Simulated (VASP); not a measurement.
# Si31C32 (a cell with a defect) in VASP: relaxation of the atoms with PBEsol

Aim: the relaxation of the atoms of Si31C32 (a cell with a defect) with PBEsol.

Program: VASP 6.6.1. These are calculated values, not measurements. Logs are shortened: lines on timing, memory, paths and dates and some standing lists are left out, and cuts for length are marked.

### Step 1. The cell of the first run

The cell holds a defect, 63 atoms: a = 8.714 Å, b = 8.714 Å, c = 8.714 Å, α = 90.00°, β = 90.00°, γ = 90.00°.

### Step 2. Relaxation of the atoms, PBEsol, collinear spin

INCAR

```
  PREC = Accurate
  ENCUT = 520
  EDIFF = 1E-6
  ISMEAR = -1
  SIGMA = 0.05
  LREAL = Auto
  LASPH = T
  NELM = 150
  ALGO = Normal
  ISIF = 2
  LWAVE = F
  LCHARG = F
  ISPIN = 2
  MAGMOM = 0 0 0 0 0 0 0 0 0 0 0 0 0 0 0 0 0 0 0 0 0 0 0 0 0 0 0 0 0 0 0 0 0 0 0 0 0 0 0.25 0 0.25 0 0 0 0 0 0 0 0 0.25 0 0 0 0 0 0 0 0 0 0.25 0 0 0
  LORBIT = 11
  NUPDOWN = 1.0
  GGA = PS
  IBRION = 2
  NSW = 100
  EDIFFG = -0.03
  NELECT = 253.0
  LUSENCCL = F
```

KPOINTS

```
Automatic mesh
0
Gamma
  1 1 1
```

POSCAR

```
Si31C32
1.0
    8.7137060000      0.0000000000      0.0000000000
    0.0000000000      8.7137060000      0.0000000000
    0.0000000000      0.0000000000      8.7137060000
Si C
31 32
Direct
    0.9983030000      0.0029520000      0.0015420000
    0.0004390000      0.9984370000      0.5052010000
    0.9976880000      0.5010110000      0.9991740000
    0.0034050000      0.5006910000      0.5004920000
    0.5037010000      0.0015150000      0.0046240000
    0.4996250000      0.9968120000      0.4978600000
    0.5022470000      0.4964160000      0.9975030000
    0.2507360000      0.2515880000      0.0000250000
    0.2475240000      0.2483980000      0.5021600000
    0.2524140000      0.7492720000      0.0009400000
    0.2488570000      0.7515460000      0.4964040000
    0.7525800000      0.2500420000      0.9978960000
    0.7519460000      0.2504970000      0.4979540000
    0.7496090000      0.7495460000      0.9964600000
    0.7540190000      0.7508940000      0.4992960000
    0.2505520000      0.9952040000      0.2565870000
    0.2498420000      0.0009340000      0.7466590000
    0.2517260000      0.5020910000      0.2470900000
    0.2478980000      0.4973200000      0.7473560000
    0.7498540000      0.9985110000      0.2547350000
    0.7483770000      0.0033680000      0.7481070000
    0.7500790000      0.4990470000      0.2521410000
    0.7489120000      0.5038460000      0.7537840000
    0.0027110000      0.2534990000      0.2514630000
    0.0011280000      0.2519640000      0.7500890000
    0.9971590000      0.7509350000      0.2544470000
    0.0000160000      0.7489280000      0.7472310000
    0.4984930000      0.2515330000      0.2455480000
    0.4983920000      0.2521020000      0.7504430000
    0.4997560000      0.7475260000      0.2471520000
    0.5022820000      0.7485470000      0.7473180000
    0.1246830000      0.1231600000      0.1235360000
    0.1252330000      0.1262910000      0.6256310000
    0.1238530000      0.6249530000      0.1259760000
    0.1239370000      0.6238930000      0.6279330000
    0.6246960000      0.1288810000      0.1237960000
    0.6255140000      0.1233700000      0.6274610000
    0.6276190000      0.6257240000      0.1300820000
    0.6234850000      0.6218790000      0.6229760000
    0.3762470000      0.3783990000      0.1241340000
    0.3739830000      0.3726340000      0.6222470000
    0.3772530000      0.8718860000      0.1274560000
    0.3748570000      0.8738480000      0.6244670000
    0.8724520000      0.3723470000      0.1263260000
    0.8755620000      0.3743560000      0.6256360000
    0.8722200000      0.8755720000      0.1274750000
    0.8755880000      0.8723690000      0.6245630000
    0.3713160000      0.1218760000      0.3778040000
    0.3714140000      0.1254640000      0.8783540000
    0.3739690000      0.6226020000      0.3791300000
    0.3789230000      0.6270980000      0.8762380000
    0.8761610000      0.1252640000      0.3769750000
    0.8743340000      0.1215770000      0.8761020000
    0.8775140000      0.6250360000      0.3741700000
    0.8748790000      0.6278390000      0.8785710000
    0.1260830000      0.3739650000      0.3751000000
    0.1276040000      0.3749530000      0.8724000000
    0.1268810000      0.8768730000      0.3759770000
    0.1238850000      0.8749970000      0.8756090000
    0.6238610000      0.3758490000      0.3747890000
    0.6239110000      0.3761320000      0.8803830000
    0.6313690000      0.8714830000      0.3728380000
    0.6237890000      0.8743220000      0.8735460000
```

Potentials or basis: VASP PAW PBE potentials, release 64 (Si, C).

The run is started by

```sh
cat potpaw_PBE.64/Si/POTCAR potpaw_PBE.64/C/POTCAR > POTCAR
mpirun -np 1 vasp_gam > vasp.out
```

OUTCAR:

```text
PREC = Accurate
   ENCUT = 520
   EDIFF = 1E-6
   ISMEAR = -1
   LREAL = Auto
   LASPH = T
   NELM = 150
   ISIF = 2
   ISPIN = 2
   LORBIT = 11
   NUPDOWN = 1.0
   GGA = PS
   IBRION = 2
   NSW = 100
   EDIFFG = -0.03
   NELECT = 253.0

 ion  position               nearest neighbor table
   1  0.998  0.003  0.002-  53 1.85  32 1.85  46 1.91  59 1.91  12 3.04  25 3.08  24 3.08   8 3.09
                            20 3.09  14 3.09  21 3.10  26 3.11  17 3.12  16 3.13  10 3.13  27 3.13
   2  0.000  0.998  0.505-  47 1.86  33 1.88  58 1.90  52 1.91  17 3.02  27 3.03  15 3.04  21 3.05
                            11 3.05   9 3.06  26 3.07  25 3.07  16 3.07  13 3.08  20 3.09  24 3.14
   3  0.998  0.501  0.999-  55 1.86  34 1.90  44 1.92  57 1.93  23 3.04  12 3.06  14 3.06  25 3.07
                            24 3.08  27 3.08  22 3.08  18 3.09  19 3.09   8 3.10  10 3.10  26 3.11
   4  0.003  0.501  0.500-  35 1.87  56 1.89  54 1.89  45 1.91  19 3.03  27 3.05  24 3.06  11 3.06
                            26 3.06   9 3.06  25 3.07  15 3.08  13 3.09  22 3.09  18 3.09  23 3.13
   5  0.504  0.002  0.005-  36 1.85  63 1.90  42 1.91  49 1.93  28 3.03  20 3.06  30 3.06  12 3.07
                            14 3.07  21 3.09   8 3.10  10 3.10  29 3.11  16 3.11  31 3.14
   6  0.500  0.997  0.498-  48 1.88  43 1.88  37 1.92  62 1.92  16 3.02  20 3.04  11 3.06  31 3.07
                            17 3.07  21 3.08  30 3.08  15 3.08   9 3.10  13 3.12  28 3.12  29 3.13
   7  0.502  0.496  0.998-  61 1.81  40 1.87  51 1.89  38 1.95  23 3.02  29 3.03  28 3.04   8 3.06
                            12 3.06  18 3.08  14 3.08  30 3.09  31 3.10  22 3.10  10 3.10  19 3.11
   8  0.251  0.252  0.000-  49 1.85  57 1.88  40 1.89  32 1.90  28 3.04   7 3.06  29 3.06  18 3.07
                            19 3.07  24 3.08  25 3.08   1 3.09   3 3.10   5 3.10  17 3.11
   9  0.248  0.248  0.502-  33 1.85  41 1.87  56 1.88  48 1.88  17 3.03  19 3.04  25 3.05  24 3.05
[... 63 lines left out ...]
  50  0.374  0.623  0.379-  11 1.87  18 1.89  30 1.93
  51  0.379  0.627  0.876-  10 1.88  31 1.88   7 1.89  19 1.96
  52  0.876  0.125  0.377-  13 1.86  20 1.89   2 1.91  24 1.91
  53  0.874  0.122  0.876-   1 1.85  12 1.87  21 1.87  25 1.93
  54  0.878  0.625  0.374-  26 1.84  15 1.88  22 1.89   4 1.89
  55  0.875  0.628  0.879-  14 1.84   3 1.86  23 1.89  27 1.90
  56  0.126  0.374  0.375-  24 1.85   9 1.88   4 1.89  18 1.92
  57  0.128  0.375  0.872-  19 1.85  25 1.87   8 1.88   3 1.93
  58  0.127  0.877  0.376-  16 1.82  11 1.85  26 1.90   2 1.90
  59  0.124  0.875  0.876-  27 1.90   1 1.91  10 1.91  17 1.92
  60  0.624  0.376  0.375-  22 1.87  13 1.89  28 1.91
  61  0.624  0.376  0.880-   7 1.81  12 1.87  23 1.91  29 1.91
  62  0.631  0.871  0.373-  20 1.83  15 1.86  30 1.92   6 1.92
  63  0.624  0.874  0.874-  14 1.88  31 1.88   5 1.90  21 1.91

  LATTYP: Found a simple cubic cell.
 ALAT       =     8.7137060000

  Lattice vectors:

 A1 = (   8.7137060000,   0.0000000000,   0.0000000000)
 A2 = (   0.0000000000,   8.7137060000,   0.0000000000)
 A3 = (   0.0000000000,   0.0000000000,   8.7137060000)

Analysis of symmetry for initial positions (statically):
=====================================================================
 Subroutine PRICEL returns:
 Original cell was already a primitive cell.

 Routine SETGRP: Setting up the symmetry group for a
 simple cubic supercell.

 Subroutine GETGRP returns: Found  1 space group operations
 (whereof  1 operations were pure point group operations)
 out of a pool of 48 trial point group operations.

The static configuration has the point symmetry C_1 .

Analysis of symmetry for dynamics (positions and initial velocities):
=====================================================================
 Subroutine PRICEL returns:
 Original cell was already a primitive cell.

 Routine SETGRP: Setting up the symmetry group for a
 simple cubic supercell.

 Subroutine GETGRP returns: Found  1 space group operations
 (whereof  1 operations were pure point group operations)
 out of a pool of 48 trial point group operations.

The dynamic configuration has the point symmetry C_1 .

Analysis of structural, dynamic, and magnetic symmetry:
=====================================================================
 Subroutine PRICEL returns:
 Original cell was already a primitive cell.

[... 226 lines left out ...]
  volume/ion in A,a.u.               =      10.50        70.87
  Fermi-wavevector in a.u.,A,eV,Ry     =   1.188262  2.245489 19.210962  1.411966
  Thomas-Fermi vector in A             =   2.324395
   LORBIT       =     11    0 simple, 1 ext, 2 COOP (PROOUT), +10 PAW based schemes
   GGA     = PS    functional components
   LHFCALC =     F    Hartree Fock is set to
   AEXX    =    0.0000 exact exchange contribution
   IVDW    =     0    specifies the selected vdW correction
   LEPSILON=     F    determine dielectric tensor
   LRPA    =     F    only Hartree local field effects (RPA)
 conjugate gradient relaxation of ions
 spin polarized calculation
  energy-cutoff  :      520.00
  volume of cell :      661.62
 maximum number of plane-waves:      8923
 NGX is ok and might be reduce to    70

--------------------------------------- Ionic step        1  -------------------------------------------

 number of electron     252.9999993 magnetization       1.0000000

 Free energy of the ion-electron system (eV)
  ---------------------------------------------------
  ext. energy  EPLUGINS =         0.00000000
  ---------------------------------------------------
  free energy    TOTEN  =      -481.71576319 eV

  energy without entropy =     -481.70608169  energy(sigma->0) =     -481.71092244

------------------------ aborting loop because EDIFF is reached ----------------------------------------

  FORCE on cell =-STRESS in cart. coord.  units (eV):
  Direction    XX          YY          ZZ          XY          YZ          ZX
  --------------------------------------------------------------------------------------
  -------------------------------------------------------------------------------------
  Total       13.0925881     12.6249163     11.2303343     -1.7263406      0.6053171      0.9823566
  in kB       31.7049723     30.5724596     27.1953440     -4.1805012      1.4658340      2.3788717
  external PRESSURE =      29.8242586 kB  Pullay stress =       0.0000000 kB
[... 272 lines left out ...]
  FREE ENERGIE OF THE ION-ELECTRON SYSTEM (eV)
  ---------------------------------------------------
  free  energy   TOTEN  =      -483.2096452846 eV

  energy  without entropy=     -483.2059110417  energy(sigma->0) =     -483.20777816

[... ionic steps 4 to 11 ...]

--------------------------------------- Ionic step       12  -------------------------------------------

 number of electron     252.9999969 magnetization       1.0000001

------------------------ aborting loop because EDIFF is reached ----------------------------------------
[... 189 lines left out ...]
--------------------------------------- Ionic step       14  -------------------------------------------

 number of electron     252.9999969 magnetization       1.0000001

 Free energy of the ion-electron system (eV)
  ---------------------------------------------------
  ext. energy  EPLUGINS =         0.00000000
  ---------------------------------------------------
  free energy    TOTEN  =      -483.59254324 eV

  energy without entropy =     -483.58802045  energy(sigma->0) =     -483.59028184

 E-fermi :   8.7912     XC(G=0): -11.4046

 val. band max:        8.5098216244   @ k =   0.0000   0.0000   0.0000
 cond. band min:       9.0981785894   @ k =   0.0000   0.0000   0.0000
 fundamental gap:      0.5883569650
 Fermi energy:         8.7523026896

 spin component 1

 k-point     1 :       0.0000    0.0000    0.0000
  band No.  band energies     occupation
      1      -7.6541      1.00000
      2      -6.1123      1.00000
      3      -6.1118      1.00000
      4      -6.0930      1.00000
      5      -6.0928      1.00000
      6      -6.0694      1.00000
[... 130 lines left out ...]
    137      11.9618      0.00000
    138      12.0505      0.00000
 Fermi energy:         8.7912163411

 spin component 2

 k-point     1 :       0.0000    0.0000    0.0000
  band No.  band energies     occupation
      1      -7.6424      1.00000
      2      -6.1042      1.00000
      3      -6.1038      1.00000
      4      -6.1026      1.00000
      5      -6.0535      1.00000
      6      -6.0532      1.00000
[... 130 lines left out ...]
    137      11.9615      0.00000
    138      12.0543      0.00000
 [bands above 138 left out]

------------------------ aborting loop because EDIFF is reached ----------------------------------------

  FORCE on cell =-STRESS in cart. coord.  units (eV):
  Direction    XX          YY          ZZ          XY          YZ          ZX
  --------------------------------------------------------------------------------------
  -------------------------------------------------------------------------------------
  Total       16.8379716     16.8296245     16.8216992      0.2988435     -0.2805832     -0.2924254
  in kB       40.7747820     40.7545685     40.7353768      0.7236784     -0.6794594     -0.7081365
  external PRESSURE =      40.7549091 kB  Pullay stress =       0.0000000 kB
[... 78 lines left out ...]
  FREE ENERGIE OF THE ION-ELECTRON SYSTEM (eV)
  ---------------------------------------------------
  free  energy   TOTEN  =      -483.5925432395 eV

  energy  without entropy=     -483.5880204485  energy(sigma->0) =     -483.59028184

 reached required accuracy - stopping structural energy minimisation

 total charge

# of ion       s       p       d       tot
------------------------------------------
    1        0.702   0.984   0.000   1.685
    2        0.708   0.991   0.000   1.699
    3        0.708   0.991   0.000   1.699
    4        0.702   0.979   0.000   1.681
    5        0.708   0.991   0.000   1.699
    6        0.702   0.979   0.000   1.681
[... 55 lines left out ...]
   62        0.826   1.720   0.000   2.546
   63        0.829   1.711   0.000   2.540
--------------------------------------------------
tot         48.390  85.162   0.000 133.552

 magnetization (x)

# of ion       s       p       d       tot
------------------------------------------
    1       -0.000   0.000   0.000  -0.000
    2       -0.000   0.004   0.000   0.003
    3       -0.000   0.004   0.000   0.003
    4       -0.000   0.000   0.000   0.000
    5       -0.000   0.004   0.000   0.003
    6       -0.000   0.000   0.000   0.000
[... 55 lines left out ...]
   62        0.000   0.002   0.000   0.002
   63        0.002   0.028   0.000   0.030
--------------------------------------------------
tot          0.026   0.494   0.000   0.520
```

It took 19 min on 1 × NVIDIA H100 80GB with 1 thread of AMD EPYC 7R13 (Zen 3), shared host; peak memory 1.7 GiB.

Results:

```
Free energy                                           : -483.5925 eV
Energy gained by relaxing                             : 29.8 meV/atom
Ionic steps                                           : 14
Largest force after relaxing                          : 0.018 eV/Å
Net moment                                            : 1.00 μB per cell
Site moments                                          : Si -0.00, +0.00, +0.01, -0.01 (each value once); C +0.00, -0.03, +0.03, -0.00, +0.24, -0.32, +0.01 (each value once) μB
Valence electrons inside the program's atomic spheres : Si 1.69, 1.70, 1.68 (each value once); C 2.54, 2.55, 2.49, 2.48 (each value once)
```

Forces on the atoms (eV/Å):
```
Si   0.004  0.001 -0.004
Si   0.004 -0.004 -0.004
Si   0.004  0.002 -0.001
Si   0.004  0.002  0.000
Si  -0.003 -0.011  0.000
Si   0.001  0.002  0.005
Si  -0.005  0.001  0.006
Si   0.000  0.009 -0.003
Si  -0.004  0.003 -0.004
Si  -0.002 -0.001  0.002
Si   0.006 -0.008  0.003
Si  -0.004  0.008  0.001
Si  -0.003  0.003 -0.006
Si   0.001 -0.010 -0.012
Si  -0.003 -0.001 -0.009
Si   0.003  0.001  0.007
Si   0.004 -0.004 -0.004
Si  -0.001 -0.006 -0.001
Si  -0.008  0.006  0.004
Si  -0.005  0.001  0.002
Si   0.002 -0.004 -0.007
Si   0.000  0.010  0.013
Si  -0.003  0.002 -0.002
Si  -0.002  0.009  0.003
Si   0.007  0.004 -0.004
Si   0.012 -0.009  0.010
Si  -0.004 -0.010 -0.007
Si   0.000  0.002  0.001
Si  -0.002  0.009 -0.007
Si  -0.002  0.008  0.001
Si  -0.008  0.002 -0.005
C    0.000 -0.002  0.003
C   -0.009 -0.005 -0.002
C   -0.008  0.000 -0.004
C    0.005  0.007  0.000
C    0.006 -0.008 -0.003
C   -0.003  0.000 -0.005
C    0.001  0.007 -0.003
C    0.000 -0.004  0.005
C   -0.003 -0.003 -0.006
C    0.002 -0.004  0.002
C    0.003  0.012 -0.008
C    0.003 -0.001  0.004
C   -0.002  0.004 -0.003
C    0.002 -0.006 -0.007
C    0.005  0.000  0.000
C   -0.001  0.010 -0.005
C   -0.002  0.003  0.007
C    0.004 -0.014  0.005
C    0.012 -0.010  0.001
C    0.001  0.006  0.007
C    0.002 -0.006  0.003
C   -0.005  0.001  0.010
C   -0.008 -0.001  0.001
C    0.006 -0.004  0.002
C    0.000  0.001  0.003
C   -0.003 -0.003  0.008
C   -0.007  0.007 -0.004
C   -0.005 -0.002  0.003
C    0.006  0.000  0.010
C    0.006 -0.007 -0.002
C    0.003  0.001 -0.006
C   -0.003  0.006  0.005
```

The path:
```
step  energy change (eV)  largest force (eV/Å)  pressure (GPa)
   1              0.0000                2.2746            2.98
   2             -1.0954                1.7477            3.62
   3             -1.4939                1.0782            3.10
   4             -1.7137                0.6027            3.46
   5             -1.7137                0.6007            3.47
   6             -1.8255                0.2887            3.81
   7             -1.8255                0.2820            3.80
   8             -1.8626                0.1746            3.96
   9             -1.8629                0.1862            3.98
  10             -1.8742                0.0880            4.06
  11             -1.8743                0.0797            4.05
  12             -1.8763                0.0332            4.07
  13             -1.8764                0.0302            4.07
  14             -1.8768                0.0181            4.08
```

Final structure:
```
Si C
1.0
     8.71371    0.00000    0.00000
     0.00000    8.71371    0.00000
     0.00000    0.00000    8.71371
Si C
31 32
Direct
  0.00023 0.99985 0.00038
  0.00009 0.99983 0.50023
  0.00011 0.50007 0.00045
  0.00025 0.49992 0.50026
  0.50038 0.99981 0.00048
  0.50032 0.99986 0.50025
  0.50034 0.49993 0.00033
  0.25029 0.24999 0.00021
  0.25044 0.24993 0.49921
  0.25050 0.74988 0.00076
  0.25161 0.74882 0.50078
  0.75036 0.24997 0.00079
  0.74903 0.25143 0.50080
  0.75007 0.74987 0.00011
  0.74918 0.74866 0.49999
  0.25042 0.99933 0.25023
  0.25032 0.00015 0.75032
  0.25169 0.49958 0.25155
  0.25044 0.50092 0.75015
  0.75012 0.00031 0.25049
  0.75032 0.99939 0.75023
  0.74912 0.50016 0.25146
  0.74908 0.49957 0.74892
  0.99987 0.24996 0.25030
  0.00041 0.24998 0.75028
  0.00056 0.74987 0.25037
  0.99987 0.74996 0.75031
  0.49982 0.25138 0.25149
  0.50141 0.24993 0.75032
  0.50071 0.74858 0.25166
  0.49991 0.74872 0.74884
  0.12527 0.12483 0.12534
  0.12441 0.12406 0.62551
  0.12471 0.62499 0.12467
  0.12511 0.62535 0.62574
  0.62526 0.12438 0.12470
  0.62578 0.12474 0.62577
  0.62571 0.62526 0.12521
  0.63666 0.63629 0.63655
  0.37482 0.37457 0.12505
  0.36102 0.36048 0.63963
  0.37546 0.87546 0.12467
  0.37481 0.87529 0.62574
  0.87606 0.37491 0.12463
  0.87556 0.37457 0.62580
  0.87517 0.87498 0.12537
  0.87605 0.87553 0.62529
  0.37491 0.12469 0.37473
  0.37505 0.12413 0.87627
  0.36385 0.63638 0.36403
  0.37493 0.62532 0.87535
  0.87584 0.12444 0.37530
  0.87531 0.12483 0.87530
  0.87555 0.62530 0.37481
  0.87580 0.62505 0.87598
  0.12520 0.37447 0.37482
  0.12439 0.37478 0.87618
  0.12465 0.87556 0.37529
  0.12534 0.87490 0.87541
  0.63657 0.36363 0.36392
  0.62579 0.37452 0.87550
  0.62576 0.87506 0.37497
  0.62528 0.87551 0.87591
```

Caveat: the k points lie up to 0.72 Å⁻¹ apart; the cell carries a net charge on a neutralising background, which shifts energy and pressure; the cell is charged against a uniform background, so pressure and absolute levels hang on convention; the PAW data sets were made with another functional, which shifts forces and pressure a little; the total moment is fixed, so each spin has its own Fermi level and the state may be an excited one.
